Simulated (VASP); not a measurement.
# InGa15As15 (a cell with a defect): single point with LDA

InGa15As15 (a cell with a defect):

```
Ga In As
1.0
    -5.66497    5.66497   -5.66497
     5.66497    5.66497    5.66497
     5.66497   -5.66497   -5.66497
Ga In As
15 1 15
Cartesian
  0.1089 -0.0824 -0.1278
  5.4300 -2.8323 -2.8792
  5.5028 -0.2295 -0.1596
  5.8832 2.6904 2.8539
  2.8549 -2.9746 -5.4557
  2.8703 2.8956 0.0686
  2.8274 5.7767 2.7793
  0.2509 0.0930 -5.4179
  -0.1430 2.9611 -2.7798
  -0.1241 5.5848 0.1044
  5.7369 2.8940 -2.7993
  -2.8658 2.8420 -5.9039
  -2.8818 5.7781 -2.8409
  2.8879 2.9638 -5.8129
  2.8953 5.5289 -2.7717
  2.1975 0.3252 -3.4712
  4.3366 -4.5382 -4.3018
  4.3257 1.3936 1.3685
  4.3601 4.2849 4.0222
  2.7388 -2.1136 -2.9296
  1.3318 1.6191 -1.3679
  1.3360 4.2606 1.5193
  7.0338 1.3893 -1.3434
  -1.4479 1.5536 -4.3400
  -1.6375 4.2854 -1.3099
  4.2992 1.6204 -4.3386
  4.4287 4.3113 -1.2413
  -4.1412 4.2609 -4.3308
  1.3271 1.5542 -7.1167
  1.3994 4.2381 -4.2683
  1.3723 6.7963 -1.3268
```

```
Program             : VASP 6.6.1
Task                : single point
Functional          : LDA
Potentials or basis : VASP PAW LDA potentials, release 64 (Ga_d, In_d, As)
Cutoff              : 400 eV
k mesh              : 1 × 1 × 1, shifted
Occupations         : fermi-dirac, width 0.01 eV
Spin                : collinear spin
Fixed moment        : 1 μB
```

* Pressure: -2.6 GPa
* Largest force: 0.262 eV/Å
* Net moment: 1.00 μB per cell
* Site moments: Ga +0.00, +0.01, +0.10, +0.02, +0.03 (each value once); In +0.04; As +0.02, +0.01, +0.04, +0.00, +0.03 (each value once) μB
* Valence electrons inside the program's atomic spheres: Ga 11.73, 11.59, 11.55, 11.60, 11.64, 11.65, 11.61, 11.66, 11.67 (each value once); In 11.51; As 2.85, 2.81, 2.82, 2.77, 2.84, 2.80 (each value once)

Forces on the atoms (eV/Å):
```
Ga  -0.017  0.038  0.039
Ga   0.079 -0.088 -0.096
Ga   0.158  0.141  0.153
Ga  -0.015 -0.053  0.099
Ga   0.102 -0.054 -0.005
Ga   0.004 -0.015 -0.009
Ga  -0.002 -0.026  0.001
Ga  -0.020  0.181 -0.019
Ga   0.027 -0.036 -0.003
Ga   0.045  0.038 -0.021
Ga  -0.005 -0.017  0.005
Ga  -0.101 -0.091  0.076
Ga   0.000 -0.026  0.000
Ga  -0.005 -0.040  0.024
Ga  -0.011  0.024 -0.009
In   0.024  0.014  0.023
As  -0.045  0.051  0.016
As  -0.048  0.006  0.018
As  -0.014 -0.004  0.082
As  -0.069 -0.011 -0.085
As  -0.067 -0.036 -0.084
As  -0.016  0.018 -0.046
As   0.013  0.012 -0.049
As   0.013 -0.015  0.044
As   0.082 -0.003 -0.014
As  -0.082 -0.038 -0.064
As  -0.047 -0.019 -0.041
As  -0.044  0.019 -0.018
As   0.046 -0.009  0.019
As   0.002  0.005  0.006
As   0.013  0.035 -0.042
```

Stress tensor (GPa, compression positive):
```
-3.61 -0.96 -0.47
-0.96 -0.55 -0.95
-0.47 -0.95 -3.58
```

Run time: 12 min on 1 thread of Intel Xeon 8259CL (shared host), peak memory 0.53 GiB.

Caveat: the k points lie up to 0.78 Å⁻¹ apart; the total moment is fixed, so each spin has its own Fermi level and the state may be an excited one.
